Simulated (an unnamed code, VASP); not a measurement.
One calculation of Ir, two programs

File INCAR:

```
ALGO = Fast ; EDIFF = 1E-6
ENCUT = 520 ; GGA = CA
ISIF = 2 ; ISMEAR = 0
LASPH = T ; LCHARG = T
LELF = T ; LREAL = F
LVHAR = T ; LWAVE = F
NBANDS = 16 ; NELM = 80
PREC = Accurate ; SIGMA = 0.15
```

File KPOINTS:

```
k-points
0
Gamma
  16 16 12
```

The input POSCAR:

```
Ir
1.0
    0.0000000000     -1.9054060557     -1.9054060557
    0.0000000000      1.9054060557     -1.9054060557
    3.8108121114      0.0000000000      0.0000000000
Ir
2
Direct
    0.5000000000      0.5000000000      0.4719219954
    0.0000000000      0.0000000000      0.0280780046
```

Input for the unnamed code:

```yaml
crystal:
  lattice:
    - [0.0, -1.9054060557, -1.9054060557]
    - [0.0, 1.9054060557, -1.9054060557]
    - [3.8108121114, 0.0, 0.0]
  atoms:
    - { symbol: Ir, position: [0.5, 0.5, 0.4719219954] }
    - { symbol: Ir, position: [0.0, 0.0, 0.0280780046] }
basis:
  ecutwfc: 420
kpoints:
  mp_grid: { grid: [16, 16, 12] }
hamiltonian:
  xc: lda
  pseudopotentials: { kind: paw, paw: { folder: soft_1 } }
scf:
  occupations: { method: gaussian, width: 0.15 }
output:
  forces: true
  stress: true
  eigenvalues: true
```

Change from the starting cell: mode 4 frozen in at +0.000 Å and mode 6 at -0.107 Å (largest displacements).

Alike in both runs: task single point; functional LDA; k mesh 16 × 16 × 12; occupations gaussian, width 0.15 eV; no spin polarisation.

|  | VASP | unnamed code |
| --- | --- | --- |
| version | VASP 6.6.1 | unnamed code |
| potentials or method | VASP PAW LDA potentials, release 64 (Ir) | scalar-relativistic, plane waves, PAW |
| plane-wave cutoff (eV) | 520 | 420 |
| valence electrons in the cell | 18 | 34 |

VASP gave:

- gap on the k mesh at the Fermi level (eV): none
- pressure (GPa): 12.7
- traceless stress, the component that is largest in VASP (GPa): 1.28
- rms of the force components (eV/Å): 1.885

Q: Which values does the unnamed code return?

A: gap on the k mesh at the Fermi level (eV): none; pressure (GPa): 9.9; traceless stress, the component that is largest in VASP (GPa): 1.41; rms of the force components (eV/Å): 1.825.

The unnamed code warns that its potentials were made for another functional, while VASP's fit it. LDA's correlation is that of Perdew and Zunger in VASP and of Perdew and Wang (1992) in the unnamed code. Atom by atom the forces differ by 0.060 eV/Å (rms over components). A gap of «none» marks a metal or a gap that the smearing closes. VASP's potentials hold 18 valence electrons a cell and the unnamed code's 34, so a difference there can come from the potentials and not from the codes.

Neither program's run includes spin-orbit coupling.

Cost of the runs:

|  | unnamed code | VASP |
| --- | --- | --- |
| wall time | 8.9 s | not given |
| run on | 2 threads | 1 core |
| processor | Arm Neoverse N1 | AMD EPYC 9R45 (Zen 5) |
| launch command | `dft run input.yaml --threads 2 --pin off --max-ram 4096MiB --backend cpu --events-out ev --progress --plain --runs-dir out` | `mpirun -np 1 vasp_std > vasp.out` |

Each run was timed once on a host shared with other jobs, which can slow it. A time includes anything else that the run computed. The unnamed code was a development build.
